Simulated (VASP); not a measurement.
# Hf3As4 (P-43m) in VASP: a series of runs

Runs on Hf3As4. Level: PBE. Tasks: relaxation of cell and atoms.

Everything below comes from runs of VASP 6.6.1. Logs are shortened: lines on timing, memory, paths and dates and some standing lists are left out, and cuts for length are marked.

## (1) The cell of the first run

It takes space group P-43m (No. 215, cubic). Conventional cell: a = 6.160 Å, b = 6.160 Å, c = 6.160 Å, α = 90.00°, β = 90.00°, γ = 90.00°. Hf (site symmetry -42m) has 4 As at 2.67 Å within 3.5 Å. Within 3.5 Å of As (site symmetry 3m) lie 3 Hf at 2.67 Å.

## (2) Relaxation of cell and atoms, PBE (atoms taken out)

Input file INCAR:

```
PREC = Accurate
ENCUT = 600
EDIFF = 1E-6
ISMEAR = 0
SIGMA = 0.1
LREAL = False
LASPH = True
NELM = 100
ALGO = Normal
ISIF = 3
LWAVE = False
LCHARG = False
GGA = PE
IBRION = 2
NSW = 90
EDIFFG = -0.04
```

Input file KPOINTS:

```
Automatic mesh
0
Gamma
  4 4 4
```

Input file POSCAR:

```
Hf3As4
1.0
    6.1603273700      0.0000000000      0.0000000000
    0.0000000000      6.1603273700      0.0000000000
    0.0000000000      0.0000000000      6.1603273700
Hf As
3 4
Direct
    0.0000000000      0.0000000000      0.5000000000
    0.0000000000      0.5000000000      0.0000000000
    0.5000000000      0.0000000000      0.0000000000
    0.2500000000      0.2500000000      0.2500000000
    0.2500000000      0.7500000000      0.7500000000
    0.7500000000      0.2500000000      0.7500000000
    0.7500000000      0.7500000000      0.2500000000
```

Potentials or basis: VASP PAW PBE potentials, release 64 (Hf_pv, As).

On the command line:

```sh
cat potpaw_PBE.64/Hf_pv/POTCAR potpaw_PBE.64/As/POTCAR > POTCAR
mpirun -np 1 vasp_std > vasp.out
```

OUTCAR:

```text
PREC = Accurate
   ENCUT = 600
   EDIFF = 1E-6
   ISMEAR = 0
   LREAL = False
   LASPH = True
   NELM = 100
   ISIF = 3
   GGA = PE
   IBRION = 2
   NSW = 90
   EDIFFG = -0.04

 ion  position               nearest neighbor table
   1  0.000  0.000  0.500-   4 2.67   5 2.67   6 2.67   7 2.67
   2  0.000  0.500  0.000-   4 2.67   5 2.67   6 2.67   7 2.67
   3  0.500  0.000  0.000-   4 2.67   5 2.67   6 2.67   7 2.67
   4  0.250  0.250  0.250-   1 2.67   2 2.67   3 2.67
   5  0.250  0.750  0.750-   1 2.67   2 2.67   3 2.67
   6  0.750  0.250  0.750-   1 2.67   2 2.67   3 2.67
   7  0.750  0.750  0.250-   1 2.67   2 2.67   3 2.67

  LATTYP: Found a simple cubic cell.
 ALAT       =     6.1603273700

  Lattice vectors:

 A1 = (   6.1603273700,   0.0000000000,   0.0000000000)
 A2 = (   0.0000000000,   6.1603273700,   0.0000000000)
 A3 = (   0.0000000000,   0.0000000000,   6.1603273700)

Analysis of symmetry for initial positions (statically):
=====================================================================
 Subroutine PRICEL returns:
 Original cell was already a primitive cell.

 Routine SETGRP: Setting up the symmetry group for a
 simple cubic supercell.

 Subroutine GETGRP returns: Found 24 space group operations
 (whereof 24 operations were pure point group operations)
 out of a pool of 48 trial point group operations.

The static configuration has the point symmetry T_d .

Analysis of symmetry for dynamics (positions and initial velocities):
=====================================================================
 Subroutine PRICEL returns:
 Original cell was already a primitive cell.

 Routine SETGRP: Setting up the symmetry group for a
 simple cubic supercell.

 Subroutine GETGRP returns: Found 24 space group operations
 (whereof 24 operations were pure point group operations)
 out of a pool of 48 trial point group operations.

The dynamic configuration has the point symmetry T_d .

 Subroutine INISYM returns: Found 24 space group operations
 (whereof 24 operations are pure point group operations),
 and found     1 'primitive' translations

----------------------------------------------------------------------------------------

                                     Primitive cell

  volume of cell :     233.7822

  direct lattice vectors                    reciprocal lattice vectors
     6.160327370  0.000000000  0.000000000     0.162329035  0.000000000  0.000000000
[... 71 lines left out ...]
 SYSTEM =  unknown system
   PREC   = accura    normal or accurate (medium, high low for compatibility)
   ISTART =      0    job   : 0-new  1-cont  2-samecut
   ICHARG =      2    charge: 1-file 2-atom 10-const
   ISPIN  =      1    spin polarized calculation?
   LNONCOLLINEAR =      F non collinear calculations
   LSORBIT =      F    spin-orbit coupling
   LASPH  =      T    aspherical Exc in radial PAW
   ENCUT  =  600.0 eV  44.10 Ry    6.64 a.u.  12.30 12.30 12.30*2*pi/ulx,y,z
   NELM   =    100;   NELMIN=  2; NELMDL= -5     # of ELM steps
   EDIFF  = 0.1E-05   stopping-criterion for ELM
   LREAL  =      F    real-space projection
   EDIFFG = -.4E-01   stopping-criterion for IOM
   NSW    =     90    number of steps for IOM
   IBRION =      2    ionic relax: 0-MD 1-quasi-New 2-CG
   NFREE  =      1    steps in history (QN), initial steepest desc. (CG)
   ISIF   =      3    stress and relaxation
   ISYM   =      2    0-nonsym 1-usesym 2-fastsym
   POTIM  = 0.5000    time-step for ionic-motion
   TEBEG  =    0.0;   TEEND  =   0.0 temperature during run
   PSTRESS=    0.0 pullay stress
   NELECT =      50.0000    total number of electrons
   NUPDOWN=      -1.0000    fix difference up-down
   EMIN   =  10.00;   EMAX   =-10.00  energy-range for DOS
   EFERMI =   0.00;   METHOD = LEGACY
   ISMEAR =     0;   SIGMA  =   0.10  broadening in eV -4-tet -1-fermi 0-gaus
   EFERMI_NEDOS =   21; number of points for ismear=-14 and -15
   IALGO  =     38    algorithm
   IMIX   =      4    mixing-type and parameters
     AMIX     =   0.40;   BMIX     =  1.00
     AMIX_MAG =   1.60;   BMIX_MAG =  1.00
  volume/ion in A,a.u.               =      33.40       225.38
  Fermi-wavevector in a.u.,A,eV,Ry     =   0.979026  1.850092 13.041083  0.958493
  Thomas-Fermi vector in A             =   2.109848
   LORBIT       =      0    0 simple, 1 ext, 2 COOP (PROOUT), +10 PAW based schemes
   GGA     = PE    functional components
   LHFCALC =     F    Hartree Fock is set to
   AEXX    =    0.0000 exact exchange contribution
   IVDW    =     0    specifies the selected vdW correction
   LEPSILON=     F    determine dielectric tensor
   LRPA    =     F    only Hartree local field effects (RPA)
 conjugate gradient relaxation of ions
 non-spin polarized calculation
 Gauss-broadening in eV      SIGMA  =   0.10
  energy-cutoff  :      600.00
  volume of cell :      233.78
 maximum number of plane-waves:      7856
 NGX is ok and might be reduce to    50

--------------------------------------- Ionic step        1  -------------------------------------------

 number of electron      49.9999992 magnetization

 Free energy of the ion-electron system (eV)
  ---------------------------------------------------
  ext. energy  EPLUGINS =         0.00000000
  ---------------------------------------------------
  free energy    TOTEN  =       -50.07872059 eV

  energy without entropy =      -50.07872059  energy(sigma->0) =      -50.07872059

------------------------ aborting loop because EDIFF is reached ----------------------------------------

  FORCE on cell =-STRESS in cart. coord.  units (eV):
  Direction    XX          YY          ZZ          XY          YZ          ZX
  --------------------------------------------------------------------------------------
  -------------------------------------------------------------------------------------
  Total       -7.3817345     -7.3817345     -7.3817345     -0.0000000      0.0000000     -0.0000000
  in kB      -50.5891784    -50.5891784    -50.5891784     -0.0000000      0.0000000     -0.0000000
  external PRESSURE =     -50.5891784 kB  Pullay stress =       0.0000000 kB
[... 315 lines left out ...]
--------------------------------------- Ionic step        9  -------------------------------------------

 number of electron      50.0000002 magnetization

 Free energy of the ion-electron system (eV)
  ---------------------------------------------------
  ext. energy  EPLUGINS =         0.00000000
  ---------------------------------------------------
  free energy    TOTEN  =       -50.52696012 eV

  energy without entropy =      -50.52696012  energy(sigma->0) =      -50.52696012

 E-fermi :   2.2659     XC(G=0):  -9.0426

 val. band max:        1.7119163071   @ k =   0.0000   0.0000   0.0000
 cond. band min:       2.7621013192   @ k =   0.2500   0.0000   0.0000
 fundamental gap:      1.0501850120
 Fermi energy:         2.2659496562

 k-point     1 :       0.0000    0.0000    0.0000
  band No.  band energies     occupation
      1     -28.9008      2.00000
      2     -28.9008      2.00000
      3     -28.9008      2.00000
      4     -28.8870      2.00000
      5     -28.8870      2.00000
      6     -28.8870      2.00000
[... 353 lines left out ...]
  FREE ENERGIE OF THE ION-ELECTRON SYSTEM (eV)
  ---------------------------------------------------
  free  energy   TOTEN  =       -50.5269601188 eV

  energy  without entropy=      -50.5269601188  energy(sigma->0) =      -50.52696012

 reached required accuracy - stopping structural energy minimisation
```

It took 6.1 min on 1 thread of AMD EPYC 9R45 (Zen 5), shared host; peak memory 0.37 GiB.

What came out:

| Property | Result |
| --- | --- |
| Free energy | -50.5270 eV |
| Relaxed volume | 28.93 Å³/atom |
| Relaxed cell | a = 5.873 Å, b = 5.873 Å, c = 5.873 Å, α = 90.00°, β = 90.00°, γ = 90.00° |
| Space group after relaxing (to 0.1 Å) | P-43m (No. 215) |
| Energy gained by relaxing | 64.0 meV/atom |
| Ionic steps | 9 |
| Pressure after relaxing | -0.1 GPa |
| Band gap on the k mesh | 1.05 eV (least direct gap 1.10 eV) |

Step by step:
| step | energy change (eV) | largest force (eV/Å) | pressure (GPa) | volume (Å³) |
| --- | --- | --- | --- | --- |
| 1 | 0.0000 | 0.3251 | -5.06 | 233.78 |
| 2 | -0.1224 | 0.8368 | 5.16 | 199.89 |
| 3 | -0.3458 | 0.2665 | -0.12 | 214.01 |
| 4 | -0.3457 | 0.2803 | -0.01 | 213.63 |
| 5 | -0.3588 | 0.2660 | 0.00 | 212.78 |
| 6 | -0.3936 | 0.2168 | -0.01 | 210.23 |
| 7 | -0.4394 | 0.0903 | -0.06 | 205.21 |
| 8 | -0.4009 | 0.2893 | -0.28 | 195.39 |
| 9 | -0.4482 | 0.0136 | -0.07 | 202.52 |

Final structure:
```
CELL_PARAMETERS angstrom
5.87253 0.00000 0.00000
0.00000 5.87253 0.00000
0.00000 0.00000 5.87253
ATOMIC_POSITIONS crystal
Hf 0.00000 0.00000 0.50000
Hf 0.00000 0.50000 0.00000
Hf 0.50000 0.00000 0.00000
As 0.26445 0.26445 0.26445
As 0.26445 0.73555 0.73555
As 0.73555 0.26445 0.73555
As 0.73555 0.73555 0.26445
```

Caveat: the cell differs from its parent crystal (atoms taken out); spin-orbit coupling is left out, which moves the levels of the heavy elements.

## (3) Relaxation of cell and atoms, PBE (atoms taken out)

Input file INCAR:

```
SYSTEM = Hf3As4
PREC = Accurate ; ENCUT = 600
EDIFF = 1E-6 ; ISMEAR = 0
SIGMA = 0.02 ; LREAL = .FALSE.
LASPH = .TRUE. ; NELM = 80
ALGO = Normal ; ISIF = 3
LWAVE = .FALSE. ; LCHARG = .FALSE.
GGA = PE ; IBRION = 2
NSW = 100 ; EDIFFG = -0.01
```

Input file KPOINTS:

```
regular mesh
0
G
  6 6 6
  0 0 0
```

Input file POSCAR:

```
Hf3As4
1.0
    5.8680879123      0.0000000000      0.0000000000
    0.0000000000      5.8680879123      0.0000000000
    0.0000000000      0.0000000000      5.8680879123
Hf As
3 4
Direct
    0.0000000000      0.0000000000      0.5000000000
    0.0000000000      0.5000000000      0.0000000000
    0.5000000000      0.0000000000      0.0000000000
    0.2653884697      0.2653884697      0.2653884697
    0.2653884697      0.7346115303      0.7346115303
    0.7346115303      0.2653884697      0.7346115303
    0.7346115303      0.7346115303      0.2653884697
```

Potentials or basis: VASP PAW PBE potentials, release 64 (Hf_pv, As).

On the command line:

```sh
cat potpaw_PBE.64/Hf_pv/POTCAR potpaw_PBE.64/As/POTCAR > POTCAR
mpirun -np 1 vasp_std > vasp.out
```

Wall time 3 min (1 thread of AMD EPYC 9R45 (Zen 5), shared host); peak memory 0.37 GiB.

It converged, with:

```yaml
Free_energy: -50.5262 eV
Relaxed_volume: 28.80 Å³/atom
Relaxed_cell: a = 5.864 Å, b = 5.864 Å, c = 5.864 Å, α = 90.00°, β = 90.00°, γ = 90.00°
Space_group_after_relaxing_to_0.1_Å: P-43m (No. 215)
Energy_gained_by_relaxing: 0.0 meV/atom
Ionic_steps: 3
Pressure_after_relaxing: 0.0 GPa
Largest_force_after_relaxing: 0.004 eV/Å
Band_gap_on_the_k_mesh: 1.06 eV
```

Forces on the atoms (eV/Å):
```
Hf   0.000  0.000  0.000
Hf   0.000  0.000  0.000
Hf   0.000  0.000  0.000
As   0.002  0.002  0.002
As   0.002 -0.002 -0.002
As  -0.002  0.002 -0.002
As  -0.002 -0.002  0.002
```

Step by step:
```tsv
step	energy change (eV)	largest force (eV/Å)	pressure (GPa)	volume (Å³)
1	0.0000	0.0151	-0.16	202.06
2	0.0000	0.0208	0.14	201.24
3	-0.0002	0.0039	0.00	201.63
```

Final structure:
```yaml
crystal:
  lattice:
    - [5.86388, 0.00000, 0.00000]
    - [0.00000, 5.86388, 0.00000]
    - [0.00000, 0.00000, 5.86388]
  atoms:
    - { symbol: Hf, position: [0.00000, 0.00000, 0.50000] }
    - { symbol: Hf, position: [0.00000, 0.50000, 0.00000] }
    - { symbol: Hf, position: [0.50000, 0.00000, 0.00000] }
    - { symbol: As, position: [0.26535, 0.26535, 0.26535] }
    - { symbol: As, position: [0.26535, 0.73465, 0.73465] }
    - { symbol: As, position: [0.73465, 0.26535, 0.73465] }
    - { symbol: As, position: [0.73465, 0.73465, 0.26535] }
```

Levels at points of the mesh, in eV from the valence-band top:
```
           k point  band 21  band 22  band 23  band 24  band 25  band 26  band 27  band 28  band 29  band 30
(0.00, 0.00, 0.00)    -0.44    -0.44    -0.05    -0.05    -0.05     1.35     1.35     1.35     2.11     2.11
(0.50, 0.00, 0.00)    -1.22    -0.65    -0.65    -0.16    -0.16     1.21     1.50     1.50     1.72     2.41
(0.50, 0.50, 0.00)    -1.20    -0.98    -0.72    -0.18    -0.18     1.75     2.02     2.02     2.41     2.91
(0.50, 0.50, 0.50)    -1.02    -1.02    -0.28    -0.28    -0.28     2.55     2.68     2.68     2.68     2.83
```

Caveat: the cell differs from its parent crystal (atoms taken out); spin-orbit coupling is left out, which moves the levels of the heavy elements.
